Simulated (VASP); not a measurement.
# GaAs (Imm2) in VASP: single point with PBEsol

Aim: the single point of GaAs with PBEsol.

Everything below comes from runs of VASP 6.6.1. Logs are shortened: lines on timing, memory, paths and dates and some standing lists are left out, and cuts for length are marked.

**1. The cell of the first run**

It takes space group Imm2 (No. 44, orthorhombic). Conventional cell: a = 3.962 Å, b = 4.003 Å, c = 5.684 Å, α = 90.00°, β = 90.00°, γ = 90.00°. Within 3.2 Å of Ga (site symmetry mm2) lie 4 As at 2.44 to 2.45 Å. As (site symmetry mm2) has 4 Ga at 2.44 to 2.45 Å within 3.2 Å.

**2. Single point, PBEsol**

The input, INCAR:

```
SYSTEM = GaAs
PREC = Accurate
ENCUT = 500
EDIFF = 1E-6
ISMEAR = 0
SIGMA = 0.01
LREAL = .FALSE.
LASPH = .TRUE.
NELM = 120
ALGO = Normal
ISIF = 2
LWAVE = .FALSE.
LCHARG = .TRUE.
GGA = PS
LELF = .TRUE.
LVHAR = .TRUE.
NBANDS = 16
GGA_COMPAT = .FALSE.
```

The input, KPOINTS:

```
regular mesh
0
G
  4 4 4
  0 0 0
```

The input, POSCAR:

```
GaAs
1.0
   -0.0144416970      2.8158585206      2.8421481572
    2.8158585206     -0.0144416970      2.8421481572
    2.8014168236      2.8014168236      0.0000000000
Ga As
1 1
Direct
   -0.0007236732     -0.0007236732      0.0007236732
    0.2507236732      0.2507236732      0.2492763268
```

Potentials or basis: VASP PAW PBE potentials, release 64 (Ga_d, As).

Run with:

```console
> cat potpaw_PBE.64/Ga_d/POTCAR potpaw_PBE.64/As/POTCAR > POTCAR
> mpirun -np 1 vasp_std > vasp.out
```

OUTCAR:

```text
SYSTEM = GaAs
   PREC = Accurate
   ENCUT = 500
   EDIFF = 1E-6
   ISMEAR = 0
   LREAL = .FALSE.
   LASPH = .TRUE.
   NELM = 120
   ISIF = 2
   GGA = PS

 ion  position               nearest neighbor table
   1  0.999  0.999  0.001-   2 2.44   2 2.44   2 2.45   2 2.45
   2  0.251  0.251  0.249-   1 2.44   1 2.44   1 2.45   1 2.45

  LATTYP: Found a body centered orthorhombic cell.
 ALAT       =     3.9618016658
 B/A-ratio  =     1.0103102808
 C/A-ratio  =     1.4347755880

  Lattice vectors:

 A1 = (   0.0144416970,  -2.8158585206,  -2.8421481572)
 A2 = (  -0.0144416970,   2.8158585206,  -2.8421481572)
 A3 = (   2.8158585206,  -0.0144416970,   2.8421481572)

Analysis of symmetry for initial positions (statically):
=====================================================================
 Subroutine PRICEL returns:
 Original cell was already a primitive cell.

 Routine SETGRP: Setting up the symmetry group for a
 body centered orthorhombic supercell.

 Subroutine GETGRP returns: Found  4 space group operations
 (whereof  4 operations were pure point group operations)
 out of a pool of  8 trial point group operations.

The static configuration has the point symmetry C_2v.

Analysis of symmetry for dynamics (positions and initial velocities):
=====================================================================
 Subroutine PRICEL returns:
 Original cell was already a primitive cell.

 Routine SETGRP: Setting up the symmetry group for a
 body centered orthorhombic supercell.

 Subroutine GETGRP returns: Found  4 space group operations
 (whereof  4 operations were pure point group operations)
 out of a pool of  8 trial point group operations.

The dynamic configuration has the point symmetry C_2v.

 Subroutine INISYM returns: Found  4 space group operations
 (whereof  4 operations are pure point group operations),
 and found     1 'primitive' translations

----------------------------------------------------------------------------------------

                                     Primitive cell

  volume of cell :      45.0699

  direct lattice vectors                    reciprocal lattice vectors
    -0.014441697  2.815858521  2.842148157    -0.176659704  0.176659704  0.175923271
     2.815858521 -0.014441697  2.842148157     0.176659704 -0.176659704  0.175923271
     2.801416824  2.801416824  0.000000000     0.178481116  0.178481116 -0.175923271

  length of vectors
     4.000884142  4.000884142  3.961801666     0.305558995  0.305558995  0.307668676

  position of ions in fractional coordinates (direct lattice)
     0.999276327  0.999276327  0.000723673
     0.250723673  0.250723673  0.249276327

  ion indices of the primitive-cell ions
   primitive index   ion index
                 1           1
                 2           2

----------------------------------------------------------------------------------------

 KPOINTS: regular mesh

Automatic generation of k-mesh.
 Grid dimensions read from file:
 generate k-points for:    4    4    4

 Generating k-lattice:

  Cartesian coordinates                     Fractional coordinates (reciprocal lattice)
    -0.044164926  0.044164926  0.043980818     0.250000000  0.000000000  0.000000000
     0.044164926 -0.044164926  0.043980818     0.000000000  0.250000000  0.000000000
     0.044620279  0.044620279 -0.043980818     0.000000000  0.000000000  0.250000000

  Length of vectors
     0.076389749  0.076389749  0.076917169

  Shift w.r.t. Gamma in fractional coordinates (k-lattice)
     0.000000000  0.000000000  0.000000000

 Subroutine IBZKPT returns following result:
 ===========================================

 Found     18 irreducible k-points:

 Following reciprocal coordinates:
            Coordinates               Weight
  0.000000  0.000000  0.000000      1.000000
  0.250000 -0.000000  0.000000      4.000000
  0.500000 -0.000000  0.000000      2.000000
  0.250000  0.250000  0.000000      2.000000
  0.500000  0.250000  0.000000      4.000000
 -0.250000  0.250000  0.000000      2.000000
[... 10 lines left out ...]
  0.250000  0.250000  0.500000      2.000000
 -0.250000  0.250000  0.500000      2.000000
   k-points           NKPTS =     18   k-points in BZ     NKDIM =     18   number of bands    NBANDS=     16
   number of dos      NEDOS =    301   number of ions     NIONS =      2
   total plane-waves  NPLWV =  27000
   dimension x,y,z NGX =    30 NGY =   30 NGZ =   30
   dimension x,y,z NGXF=    60 NGYF=   60 NGZF=   60
   ions per type =               1   1
   NGX,Y,Z   is equivalent  to a cutoff of  12.47, 12.47, 12.59 a.u.
   NGXF,Y,Z  is equivalent  to a cutoff of  24.93, 24.93, 25.18 a.u.
 SYSTEM =  GaAs
   PREC   = accura    normal or accurate (medium, high low for compatibility)
   ISTART =      0    job   : 0-new  1-cont  2-samecut
   ICHARG =      2    charge: 1-file 2-atom 10-const
   ISPIN  =      1    spin polarized calculation?
   LNONCOLLINEAR =      F non collinear calculations
   LSORBIT =      F    spin-orbit coupling
   LASPH  =      T    aspherical Exc in radial PAW
   ENCUT  =  500.0 eV  36.75 Ry    6.06 a.u.   7.29  7.29  7.22*2*pi/ulx,y,z
   NELM   =    120;   NELMIN=  2; NELMDL= -5     # of ELM steps
   EDIFF  = 0.1E-05   stopping-criterion for ELM
   LREAL  =      F    real-space projection
   EDIFFG = 0.1E-04   stopping-criterion for IOM
   NSW    =      0    number of steps for IOM
   IBRION =     -1    ionic relax: 0-MD 1-quasi-New 2-CG
   NFREE  =      0    steps in history (QN), initial steepest desc. (CG)
   ISIF   =      2    stress and relaxation
   ISYM   =      2    0-nonsym 1-usesym 2-fastsym
   POTIM  = 0.5000    time-step for ionic-motion
   TEBEG  =    0.0;   TEEND  =   0.0 temperature during run
   PSTRESS=    0.0 pullay stress
   NELECT =      18.0000    total number of electrons
   NUPDOWN=      -1.0000    fix difference up-down
   EMIN   =  10.00;   EMAX   =-10.00  energy-range for DOS
   EFERMI =   0.00;   METHOD = LEGACY
   ISMEAR =     0;   SIGMA  =   0.01  broadening in eV -4-tet -1-fermi 0-gaus
   EFERMI_NEDOS =   21; number of points for ismear=-14 and -15
   IALGO  =     38    algorithm
   IMIX   =      4    mixing-type and parameters
     AMIX     =   0.40;   BMIX     =  1.00
     AMIX_MAG =   1.60;   BMIX_MAG =  1.00
  volume/ion in A,a.u.               =      22.53       152.07
  Fermi-wavevector in a.u.,A,eV,Ry     =   1.205600  2.278254 19.775689  1.453472
  Thomas-Fermi vector in A             =   2.341292
   LORBIT       =      0    0 simple, 1 ext, 2 COOP (PROOUT), +10 PAW based schemes
   GGA     = PS    functional components
   LHFCALC =     F    Hartree Fock is set to
   AEXX    =    0.0000 exact exchange contribution
   IVDW    =     0    specifies the selected vdW correction
   LEPSILON=     F    determine dielectric tensor
   LRPA    =     F    only Hartree local field effects (RPA)
 non-spin polarized calculation
 Gauss-broadening in eV      SIGMA  =   0.01
  energy-cutoff  :      500.00
  volume of cell :       45.07
 maximum number of plane-waves:      1162
 NGX is ok and might be reduce to    30
   NGX = 15   NGY = 15   NGZ = 15

 number of electron      17.9999998 magnetization

 Free energy of the ion-electron system (eV)
  ---------------------------------------------------
  ext. energy  EPLUGINS =         0.00000000
  ---------------------------------------------------
  free energy    TOTEN  =        -8.90367488 eV

  energy without entropy =       -8.90367488  energy(sigma->0) =       -8.90367488

 E-fermi :   4.0199     XC(G=0):  -9.7603

 val. band max:        3.9405046834   @ k =   0.0000   0.0000   0.0000
 cond. band min:       4.3357457379   @ k =   0.0000   0.0000   0.0000
 fundamental gap:      0.3952410545
 Fermi energy:         4.0199021637

 k-point     1 :       0.0000    0.0000    0.0000
  band No.  band energies     occupation
      1     -10.9607      2.00000
      2     -10.9584      2.00000
      3     -10.9581      2.00000
      4     -10.8807      2.00000
      5     -10.8794      2.00000
      6      -8.8948      2.00000
[... 8 lines left out ...]
     15      13.8691      0.00000
     16      14.0559      0.00000

 k-point     2 :       0.2500   -0.0000    0.0000
  band No.  band energies     occupation
      1     -11.0015      2.00000
      2     -10.9486      2.00000
      3     -10.9470      2.00000
      4     -10.8805      2.00000
      5     -10.8791      2.00000
      6      -8.2014      2.00000
[... 8 lines left out ...]
     15      12.7769      0.00000
     16      12.8997      0.00000

 k-point     3 :       0.5000   -0.0000    0.0000
  band No.  band energies     occupation
      1     -11.0375      2.00000
      2     -10.9404      2.00000
      3     -10.9390      2.00000
      4     -10.8770      2.00000
      5     -10.8756      2.00000
      6      -7.1220      2.00000
[... 8 lines left out ...]
     15      15.6143      0.00000
     16      15.6964      0.00000

 k-point     4 :       0.2500    0.2500    0.0000
  band No.  band energies     occupation
      1     -11.0234      2.00000
      2     -10.9344      2.00000
      3     -10.9339      2.00000
      4     -10.8908      2.00000
      5     -10.8745      2.00000
      6      -7.9667      2.00000
[... 8 lines left out ...]
     15      15.0478      0.00000
     16      15.0798      0.00000
[... 210 lines left out ...]
 k-point    16 :       0.5000   -0.0000    0.5000
  band No.  band energies     occupation
      1     -11.0705      2.00000
      2     -10.9097      2.00000
      3     -10.9095      2.00000
      4     -10.9071      2.00000
      5     -10.8664      2.00000
      6      -6.3360      2.00000
[... 8 lines left out ...]
     15      16.9908      0.00000
     16      17.1367      0.00000

 k-point    17 :       0.2500    0.2500    0.5000
  band No.  band energies     occupation
      1     -11.0368      2.00000
      2     -10.9366      2.00000
      3     -10.9326      2.00000
      4     -10.8835      2.00000
      5     -10.8780      2.00000
      6      -7.2083      2.00000
[... 8 lines left out ...]
     15      14.3183      0.00000
     16      16.4495      0.00000

 k-point    18 :      -0.2500    0.2500    0.5000
  band No.  band energies     occupation
      1     -11.0573      2.00000
      2     -10.9281      2.00000
      3     -10.9146      2.00000
      4     -10.8924      2.00000
      5     -10.8748      2.00000
      6      -6.2776      2.00000
[... 8 lines left out ...]
     15      16.1330      0.00000
     16      17.1931      0.00000

------------------------ aborting loop because EDIFF is reached ----------------------------------------

  FORCE on cell =-STRESS in cart. coord.  units (eV):
  Direction    XX          YY          ZZ          XY          YZ          ZX
  --------------------------------------------------------------------------------------
  -------------------------------------------------------------------------------------
  Total        0.2749152      0.2749152      0.1062227      0.1541386      0.0000000      0.0000000
  in kB        9.7728775      9.7728775      3.7760795      5.4794253      0.0000000      0.0000000
  external PRESSURE =       7.7739448 kB  Pullay stress =       0.0000000 kB

 VOLUME and BASIS-vectors are now :
 -----------------------------------------------------------------------------
  energy-cutoff  :      500.00
  volume of cell :       45.07
      direct lattice vectors                 reciprocal lattice vectors
    -0.014441697  2.815858521  2.842148157    -0.176659704  0.176659704  0.175923271
     2.815858521 -0.014441697  2.842148157     0.176659704 -0.176659704  0.175923271
     2.801416824  2.801416824  0.000000000     0.178481116  0.178481116 -0.175923271

 POSITION                                       TOTAL-FORCE (eV/Angst)
 -----------------------------------------------------------------------------------
      2.80142      2.80142      5.68018         0.000000      0.000000      0.006410
      1.40071      1.40071      1.42519        -0.000000     -0.000000     -0.006410
 -----------------------------------------------------------------------------------
    total drift:                                0.000001      0.000001     -0.000178

  FREE ENERGIE OF THE ION-ELECTRON SYSTEM (eV)
  ---------------------------------------------------
  free  energy   TOTEN  =        -8.9036748794 eV

  energy  without entropy=       -8.9036748794  energy(sigma->0) =       -8.90367488
```

Run time: 7.2 s. Hardware: 1 thread of Intel Xeon 6975P-C (Granite Rapids), shared host; peak memory 0.16 GiB.

What came out:

| Property | Result |
| --- | --- |
| Free energy | -8.9037 eV |
| Pressure | 0.8 GPa |
| Largest force | 0.006 eV/Å |
| Band gap on the k mesh | 0.40 eV |

Forces in eV/Å, atoms in the order of the input:
```
Ga   0.000  0.000  0.006
As   0.000  0.000 -0.006
```

Caveat: the k points lie up to 0.48 Å⁻¹ apart; the PAW data sets were made with another functional, which shifts forces and pressure a little. A k mesh can miss the band edges.
